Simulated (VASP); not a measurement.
# BP (F-43m) in VASP: notebook

BP is run at these levels: HSE06; tasks: single point.

All numbers are computed with VASP 6.6.1; they aren't measurements. Logs are shortened: lines on timing, memory, paths and dates and some standing lists are left out, and cuts for length are marked.

## 1. The cell of the first run

The structure is cubic, space group F-43m (No. 216). The conventional cell has a = 4.446 Å, b = 4.446 Å, c = 4.446 Å, α = 90.00°, β = 90.00°, γ = 90.00°. B (site symmetry -43m) has 4 P at 1.93 Å within 2.6 Å. P (site symmetry -43m) has 4 B at 1.93 Å within 2.6 Å.

## 2. Single point, HSE06 (strain -2.0%)

Input file POSCAR:

```
BP
1.0
    0.0000000000      2.2229493555      2.2229493555
    2.2229493555      0.0000000000      2.2229493555
    2.2229493555      2.2229493555      0.0000000000
B P
1 1
Direct
    0.0000000000      0.0000000000      0.0000000000
    0.2500000000      0.2500000000      0.2500000000
```

Input file INCAR.step1:

```
ALGO     = Normal         # electronic algorithm
EDIFF    = 1E-5           # SCF threshold, eV
ENCUT    = 520            # plane-wave cutoff, eV
GGA      = PE             # functional
ISIF     = 2              # what is computed and relaxed
ISMEAR   = 0              # smearing method
LASPH    = T              # aspherical terms in the spheres
LCHARG   = F              # write CHGCAR
LREAL    = F              # projectors in reciprocal space
LWAVE    = T              # write WAVECAR
NBANDS   = 11             # bands
NELM     = 60             # most SCF steps
PREC     = Accurate       # precision mode
SIGMA    = 0.01           # smearing width, eV
```

Input file INCAR.step2:

```
ALGO     = Normal         # electronic algorithm
EDIFF    = 1E-6           # SCF threshold, eV
ENCUT    = 520            # plane-wave cutoff, eV
GGA      = PE             # functional
HFSCREEN = 0.2079         # screening, 1/A
ISIF     = 2              # what is computed and relaxed
ISMEAR   = 0              # smearing method
ISTART   = 1            
LASPH    = T              # aspherical terms in the spheres
LCHARG   = F              # write CHGCAR
LHFCALC  = T              # exact exchange
LREAL    = F              # projectors in reciprocal space
LWAVE    = F              # write WAVECAR
NBANDS   = 11             # bands
NELM     = 60             # most SCF steps
PREC     = Accurate       # precision mode
PRECFOCK = Normal       
SIGMA    = 0.01           # smearing width, eV
```

Input file KPOINTS:

```
k-points
0
Gamma
  6 6 6
```

Potentials or basis: VASP PAW PBE potentials, release 64 (B, P).

Launch:

```sh
$ cat potpaw_PBE.64/B/POTCAR potpaw_PBE.64/P/POTCAR > POTCAR
$ cp INCAR.step1 INCAR
$ mpirun -np 1 vasp_std > vasp.out
$ cp INCAR.step2 INCAR
$ mpirun -np 1 vasp_std > vasp.out
```

OUTCAR:

```text
EDIFF = 1E-6
   ENCUT = 520
   GGA = PE
   HFSCREEN = 0.2079
   ISIF = 2
   ISMEAR = 0
   ISTART = 1
   LASPH = T
   LHFCALC = T
   LREAL = F
   NELM = 60
   PREC = Accurate
   PRECFOCK = Normal

 ion  position               nearest neighbor table
   1  0.000  0.000  0.000-   2 1.93   2 1.93   2 1.93   2 1.93
   2  0.250  0.250  0.250-   1 1.93   1 1.93   1 1.93   1 1.93

  LATTYP: Found a face centered cubic cell.
 ALAT       =     4.4458987110

  Lattice vectors:

 A1 = (   0.0000000000,   2.2229493555,   2.2229493555)
 A2 = (   2.2229493555,   0.0000000000,   2.2229493555)
 A3 = (   2.2229493555,   2.2229493555,   0.0000000000)

Analysis of symmetry for initial positions (statically):
=====================================================================
 Subroutine PRICEL returns:
 Original cell was already a primitive cell.

 Routine SETGRP: Setting up the symmetry group for a
 face centered cubic supercell.

 Subroutine GETGRP returns: Found 24 space group operations
 (whereof 24 operations were pure point group operations)
 out of a pool of 48 trial point group operations.

The static configuration has the point symmetry T_d .

Analysis of symmetry for dynamics (positions and initial velocities):
=====================================================================
 Subroutine PRICEL returns:
 Original cell was already a primitive cell.

 Routine SETGRP: Setting up the symmetry group for a
 face centered cubic supercell.

 Subroutine GETGRP returns: Found 24 space group operations
 (whereof 24 operations were pure point group operations)
 out of a pool of 48 trial point group operations.

The dynamic configuration has the point symmetry T_d .

 Subroutine INISYM returns: Found 24 space group operations
 (whereof 24 operations are pure point group operations),
 and found     1 'primitive' translations

----------------------------------------------------------------------------------------

                                     Primitive cell

  volume of cell :      21.9694

  direct lattice vectors                    reciprocal lattice vectors
     0.000000000  2.222949355  2.222949355    -0.224926402  0.224926402  0.224926402
     2.222949355  0.000000000  2.222949355     0.224926402 -0.224926402  0.224926402
     2.222949355  2.222949355  0.000000000     0.224926402  0.224926402 -0.224926402

  length of vectors
     3.143725127  3.143725127  3.143725127     0.389583956  0.389583956  0.389583956

  position of ions in fractional coordinates (direct lattice)
     0.000000000  0.000000000  0.000000000
     0.250000000  0.250000000  0.250000000

  ion indices of the primitive-cell ions
   primitive index   ion index
                 1           1
                 2           2

----------------------------------------------------------------------------------------

 KPOINTS: k-points

Automatic generation of k-mesh.
 Grid dimensions read from file:
 generate k-points for:    6    6    6

 Generating k-lattice:

  Cartesian coordinates                     Fractional coordinates (reciprocal lattice)
    -0.037487734  0.037487734  0.037487734     0.166666667  0.000000000  0.000000000
     0.037487734 -0.037487734  0.037487734     0.000000000  0.166666667  0.000000000
     0.037487734  0.037487734 -0.037487734     0.000000000  0.000000000  0.166666667

  Length of vectors
     0.064930659  0.064930659  0.064930659

  Shift w.r.t. Gamma in fractional coordinates (k-lattice)
     0.000000000  0.000000000  0.000000000

 Subroutine IBZKPT returns following result:
 ===========================================

 Found     16 irreducible k-points:

 Following reciprocal coordinates:
            Coordinates               Weight
  0.000000  0.000000  0.000000      1.000000
  0.166667  0.000000  0.000000      8.000000
  0.333333  0.000000  0.000000      8.000000
  0.500000  0.000000  0.000000      4.000000
  0.166667  0.166667  0.000000      6.000000
  0.333333  0.166667  0.000000     24.000000
[... 8 lines left out ...]
 -0.333333  0.333333  0.166667     24.000000
 -0.333333  0.500000  0.166667     12.000000
   k-points           NKPTS =     16   k-points in BZ     NKDIM =    216   number of bands    NBANDS=     11
   number of dos      NEDOS =    301   number of ions     NIONS =      2
   total plane-waves  NPLWV =  13824
   dimension x,y,z NGX =    24 NGY =   24 NGZ =   24
   dimension x,y,z NGXF=    48 NGYF=   48 NGZF=   48
   ions per type =               1   1
   NGX,Y,Z   is equivalent  to a cutoff of  12.69, 12.69, 12.69 a.u.
   NGXF,Y,Z  is equivalent  to a cutoff of  25.38, 25.38, 25.38 a.u.
 SYSTEM =  unknown system
   PREC   = accura    normal or accurate (medium, high low for compatibility)
   ISTART =      1    job   : 0-new  1-cont  2-samecut
   ICHARG =      0    charge: 1-file 2-atom 10-const
   ISPIN  =      1    spin polarized calculation?
   LNONCOLLINEAR =      F non collinear calculations
   LSORBIT =      F    spin-orbit coupling
   LASPH  =      T    aspherical Exc in radial PAW
   ENCUT  =  520.0 eV  38.22 Ry    6.18 a.u.   5.85  5.85  5.85*2*pi/ulx,y,z
   NELM   =     60;   NELMIN=  2; NELMDL=  0     # of ELM steps
   EDIFF  = 0.1E-05   stopping-criterion for ELM
   LREAL  =      F    real-space projection
   EDIFFG = 0.1E-04   stopping-criterion for IOM
   NSW    =      0    number of steps for IOM
   IBRION =     -1    ionic relax: 0-MD 1-quasi-New 2-CG
   NFREE  =      0    steps in history (QN), initial steepest desc. (CG)
   ISIF   =      2    stress and relaxation
   ISYM   =      3    0-nonsym 1-usesym 2-fastsym
   POTIM  = 0.5000    time-step for ionic-motion
   TEBEG  =    0.0;   TEEND  =   0.0 temperature during run
   PSTRESS=    0.0 pullay stress
   NELECT =       8.0000    total number of electrons
   NUPDOWN=      -1.0000    fix difference up-down
   EMIN   =  10.00;   EMAX   =-10.00  energy-range for DOS
   EFERMI =   0.00;   METHOD = LEGACY
   ISMEAR =     0;   SIGMA  =   0.01  broadening in eV -4-tet -1-fermi 0-gaus
   EFERMI_NEDOS =   21; number of points for ismear=-14 and -15
   IALGO  =     38    algorithm
   IMIX   =      1    mixing-type and parameters
     AMIX     =   0.40;   BMIX     =  1.00
     AMIX_MAG =   1.60;   BMIX_MAG =  1.00
  volume/ion in A,a.u.               =      10.98        74.13
  Fermi-wavevector in a.u.,A,eV,Ry     =   1.169047  2.209178 18.594682  1.366671
  Thomas-Fermi vector in A             =   2.305525
   LORBIT       =      0    0 simple, 1 ext, 2 COOP (PROOUT), +10 PAW based schemes
   GGA     = PE    functional components
   LHFCALC =     T    Hartree Fock is set to
   PRECFOCK=normal    Normal, Fast or Accurate (Low or Medium for compatibility)
   ENCUT4O =  -1.0   cutoff for four orbital integrals eV
   NKREDX  =     1    reduce k-point grid by
   NKREDY  =     1    reduce k-point grid by
   NKREDZ  =     1    reduce k-point grid by
   AEXX    =    0.2500 exact exchange contribution
   HFSCREEN=    0.2079 screening length (either q_TF or 0.3 A-1)
   HFSCREENC=   0.2079 screening length for correlation (either q_TF or 0.3 A-1)
   ENCUTFOCK=  -1.0 apply spherical cutoff to Coloumb kernel
   IVDW    =     0    specifies the selected vdW correction
   LEPSILON=     F    determine dielectric tensor
   LRPA    =     F    only Hartree local field effects (RPA)
 non-spin polarized calculation
 Gauss-broadening in eV      SIGMA  =   0.01
  energy-cutoff  :      520.00
  volume of cell :       21.97
 maximum number of plane-waves:       609
  NGX = 18; NGY = 18; NGZ = 18

 number of electron       8.0000000 magnetization

 Free energy of the ion-electron system (eV)
  ---------------------------------------------------
  ext. energy  EPLUGINS =         0.00000000
  ---------------------------------------------------
  free energy    TOTEN  =       -14.79318110 eV

  energy without entropy =      -14.79318110  energy(sigma->0) =      -14.79318110

 E-fermi :   7.7981     XC(G=0):  -9.2116

 val. band max:        7.7488442773   @ k =   0.0000   0.0000   0.0000
 cond. band min:       9.6831547481   @ k =   0.5000   0.5000   0.0000
 fundamental gap:      1.9343104708
 Fermi energy:         7.7981176574

 k-point     1 :       0.0000    0.0000    0.0000
  band No.  band energies     occupation
      1      -9.9442      2.00000
      2       7.7488      2.00000
      3       7.7488      2.00000
      4       7.7488      2.00000
      5      12.1898      0.00000
      6      12.1898      0.00000
      7      12.1898      0.00000
      8      17.4398      0.00000
      9      20.8107      0.00000
     10      21.4002      0.00000
     11      21.4002      0.00000

 k-point     2 :       0.1667    0.0000    0.0000
  band No.  band energies     occupation
      1      -9.3699      2.00000
      2       4.5515      2.00000
      3       7.0040      2.00000
      4       7.0040      2.00000
      5      12.9691      0.00000
      6      13.2064      0.00000
      7      13.2064      0.00000
      8      18.5826      0.00000
      9      20.0469      0.00000
     10      20.0469      0.00000
     11      22.2201      0.00000

 k-point     3 :       0.3333    0.0000    0.0000
  band No.  band energies     occupation
      1      -7.7214      2.00000
      2       0.0145      2.00000
      3       6.0733      2.00000
      4       6.0733      2.00000
      5      12.9761      0.00000
      6      13.7355      0.00000
      7      13.7355      0.00000
      8      19.5216      0.00000
      9      21.2246      0.00000
     10      21.2246      0.00000
     11      23.1933      0.00000

 k-point     4 :       0.5000    0.0000    0.0000
  band No.  band energies     occupation
      1      -6.0230      2.00000
      2      -2.7339      2.00000
      3       5.7344      2.00000
      4       5.7344      2.00000
      5      12.8882      0.00000
      6      13.5118      0.00000
      7      13.5118      0.00000
      8      19.3245      0.00000
      9      24.3900      0.00000
     10      24.3900      0.00000
     11      24.7066      0.00000
[... 127 lines left out ...]
 k-point    14 :       0.5000    0.3333    0.1667
  band No.  band energies     occupation
      1      -6.2897      2.00000
      2       0.3216      2.00000
      3       1.9689      2.00000
      4       3.9916      2.00000
      5      12.7525      0.00000
      6      14.3001      0.00000
      7      15.7772      0.00000
      8      19.1307      0.00000
      9      22.5570      0.00000
     10      23.2547      0.00000
     11      28.1814      0.00000

 k-point    15 :      -0.3333    0.3333    0.1667
  band No.  band energies     occupation
      1      -4.6976      2.00000
      2      -1.6244      2.00000
      3       1.4155      2.00000
      4       3.1514      2.00000
      5      13.2058      0.00000
      6      14.7596      0.00000
      7      18.0451      0.00000
      8      18.6580      0.00000
      9      20.0550      0.00000
     10      24.7528      0.00000
     11      27.8625      0.00000

 k-point    16 :      -0.3333    0.5000    0.1667
  band No.  band energies     occupation
      1      -3.9362      2.00000
      2      -1.7440      2.00000
      3       1.6133      2.00000
      4       1.7378      2.00000
      5      12.4751      0.00000
      6      13.2457      0.00000
      7      18.6712      0.00000
      8      19.3986      0.00000
      9      22.8138      0.00000
     10      26.2350      0.00000
     11      26.8036      0.00000

------------------------ aborting loop because EDIFF is reached ----------------------------------------

  FORCE on cell =-STRESS in cart. coord.  units (eV):
  Direction    XX          YY          ZZ          XY          YZ          ZX
  --------------------------------------------------------------------------------------
  -------------------------------------------------------------------------------------
  Total        1.3019760      1.3019760      1.3019760      0.0000000      0.0000000     -0.0000000
  in kB       94.9499757     94.9499757     94.9499757      0.0000000      0.0000000     -0.0000000
  external PRESSURE =      94.9499757 kB  Pullay stress =       0.0000000 kB

 VOLUME and BASIS-vectors are now :
 -----------------------------------------------------------------------------
  energy-cutoff  :      520.00
  volume of cell :       21.97
      direct lattice vectors                 reciprocal lattice vectors
     0.000000000  2.222949355  2.222949355    -0.224926402  0.224926402  0.224926402
     2.222949355  0.000000000  2.222949355     0.224926402 -0.224926402  0.224926402
     2.222949355  2.222949355  0.000000000     0.224926402  0.224926402 -0.224926402

 POSITION                                       TOTAL-FORCE (eV/Angst)
 -----------------------------------------------------------------------------------
      0.00000      0.00000      0.00000         0.000000      0.000000      0.000000
      1.11147      1.11147      1.11147        -0.000000     -0.000000     -0.000000
 -----------------------------------------------------------------------------------
    total drift:                               -0.000000      0.000000     -0.000000

  FREE ENERGIE OF THE ION-ELECTRON SYSTEM (eV)
  ---------------------------------------------------
  free  energy   TOTEN  =       -14.7931810953 eV

  energy  without entropy=      -14.7931810953  energy(sigma->0) =      -14.79318110
```

Run time: 5.2 min. Hardware: 1 thread of Intel Xeon Platinum 8488C (Sapphire Rapids), shared host; peak memory 0.24 GiB.

Results:

```yaml
Free_energy: -14.7932 eV
Pressure: 9.5 GPa
Band_gap_on_the_k_mesh: 1.93 eV (least direct gap 4.44 eV)
```

Caveat: the cell differs from its parent crystal (strain -2.0%); the cell stands under pressure; the PAW data sets were made with another functional, which shifts forces and pressure a little.

## 3. Single point, HSE06 (strain -1.0%)

Input file POSCAR:

```
BP
1.0
    0.0000000000      2.2456325122      2.2456325122
    2.2456325122      0.0000000000      2.2456325122
    2.2456325122      2.2456325122      0.0000000000
B P
1 1
Direct
    0.0000000000      0.0000000000      0.0000000000
    0.2500000000      0.2500000000      0.2500000000
```

Input file INCAR.step1:

```
SYSTEM = BP
PREC     = Accurate       ! precision mode
ENCUT    = 520            ! plane-wave cutoff, eV
EDIFF    = 1E-5           ! SCF threshold, eV
ISMEAR   = 0              ! smearing method
SIGMA    = 0.01           ! smearing width, eV
LREAL    = .FALSE.        ! projectors in reciprocal space
LASPH    = .TRUE.         ! aspherical terms in the spheres
NELM     = 80             ! most SCF steps
ALGO     = Normal         ! electronic algorithm
ISIF     = 2              ! what is computed and relaxed
LWAVE    = .TRUE.         ! write WAVECAR
LCHARG   = .FALSE.        ! write CHGCAR
NBANDS   = 11             ! bands
GGA      = PE             ! functional
```

Input file INCAR.step2:

```
SYSTEM = BP
PREC     = Accurate       ! precision mode
ENCUT    = 520            ! plane-wave cutoff, eV
EDIFF    = 1E-6           ! SCF threshold, eV
ISMEAR   = 0              ! smearing method
SIGMA    = 0.01           ! smearing width, eV
LREAL    = .FALSE.        ! projectors in reciprocal space
LASPH    = .TRUE.         ! aspherical terms in the spheres
NELM     = 80             ! most SCF steps
ALGO     = Normal         ! electronic algorithm
ISIF     = 2              ! what is computed and relaxed
LWAVE    = .FALSE.        ! write WAVECAR
LCHARG   = .FALSE.        ! write CHGCAR
GGA      = PE             ! functional
LHFCALC  = .TRUE.         ! exact exchange
HFSCREEN = 0.2079         ! screening, 1/A
PRECFOCK = Normal       
NBANDS   = 11             ! bands
ISTART   = 1
```

Input file KPOINTS:

```
Automatic mesh
0
G
  6 6 6
  0 0 0
```

Potentials or basis: VASP PAW PBE potentials, release 64 (B, P).

Launch:

```sh
$ cat potpaw_PBE.64/B/POTCAR potpaw_PBE.64/P/POTCAR > POTCAR
$ cp INCAR.step1 INCAR
$ mpirun -np 1 vasp_std > vasp.out
$ cp INCAR.step2 INCAR
$ mpirun -np 1 vasp_std > vasp.out
```

It took 10 min on 1 thread of Intel Xeon Platinum 8175M at 2.50GHz (Skylake/Cascade Lake), shared host; peak memory 0.24 GiB.

It converged, with:

| Quantity | Value |
| --- | --- |
| Free energy | -14.8207 eV |
| Pressure | 3.5 GPa |
| Band gap on the k mesh | 2.00 eV (least direct gap 4.39 eV) |

Levels at points of the mesh, in eV from the valence-band top:
```csv
k point,band 1,band 2,band 3,band 4,band 5,band 6,band 7,band 8,band 9
"(0.00, 0.00, 0.00)",-17.39,0.00,0.00,0.00,4.39,4.39,4.39,9.19,12.83
"(0.50, 0.00, 0.00)",-13.60,-10.24,-1.97,-1.97,4.94,5.74,5.74,11.47,16.42
"(0.50, 0.50, 0.00)",-11.82,-9.75,-4.65,-4.65,2.00,2.38,14.14,14.14,17.37
```

Caveat: the cell differs from its parent crystal (strain -1.0%); the cell stands under pressure; the PAW data sets were made with another functional, which shifts forces and pressure a little. A k mesh can miss the band edges.

(Part 1 of 2 ends here.)
